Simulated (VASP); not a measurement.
A run of VASP 6.6.1 is set up as follows.

Contents of INCAR:

```
PREC = Accurate
ENCUT = 520
EDIFF = 1E-7
ISMEAR = -1
SIGMA = 0.02
LREAL = False
LASPH = True
NELM = 100
ALGO = Normal
ISIF = 2
LWAVE = False
LCHARG = False
GGA = PE
NBANDS = 46
```

KPOINTS

```
regular mesh
0
Gamma
  6 6 6
```

POSCAR

```
In2SbAs
1.0
   -3.2083224733      3.2083224733      6.3921078944
    3.2083224733     -3.2083224733      6.3921078944
    3.2083224733      3.2083224733     -6.3921078944
As In Sb
2 4 2
Direct
    0.0000000000      0.0000000000      0.0000000000
    0.2500000000      0.7500000000      0.5000000000
    0.6250000000      0.6472307510      0.5222307510
    0.8972307510      0.3750000000      0.0222307510
    0.1250000000      0.1027692490      0.4777692490
    0.3527692490      0.8750000000     -0.0222307510
    0.5000000000      0.5000000000      0.0000000000
    0.7500000000      0.2500000000      0.5000000000
```

Potentials or basis: VASP PAW PBE potentials, release 64 (As, In_d, Sb).

The run is started by

```bash
$ cat potpaw_PBE.64/As/POTCAR potpaw_PBE.64/In_d/POTCAR potpaw_PBE.64/Sb/POTCAR > POTCAR
$ mpirun -np 1 vasp_std > vasp.out
```

Predict the pressure.

0.0 GPa.

What does it give for the largest force?

0.006 eV/Å.

What does it give for the band gap on the k mesh?

0.04 eV.

Forces on the atoms (eV/Å):
```
As   0.000  0.000  0.000
As   0.000  0.000  0.000
In  -0.006  0.000  0.000
In   0.000 -0.006  0.000
In   0.006  0.000  0.000
In   0.000  0.006  0.000
Sb   0.000  0.000  0.000
Sb   0.000  0.000  0.000
```

Caveat: semilocal functionals underestimate gaps, and a narrow one can read as zero; spin-orbit coupling is left out, which moves the levels of the heavy elements.

Time and hardware: the PBE single point behind this (8 atoms in its input) took 19 min of wall time on one MPI rank of virtual AMD Turin. The host was shared, so the time is rough.
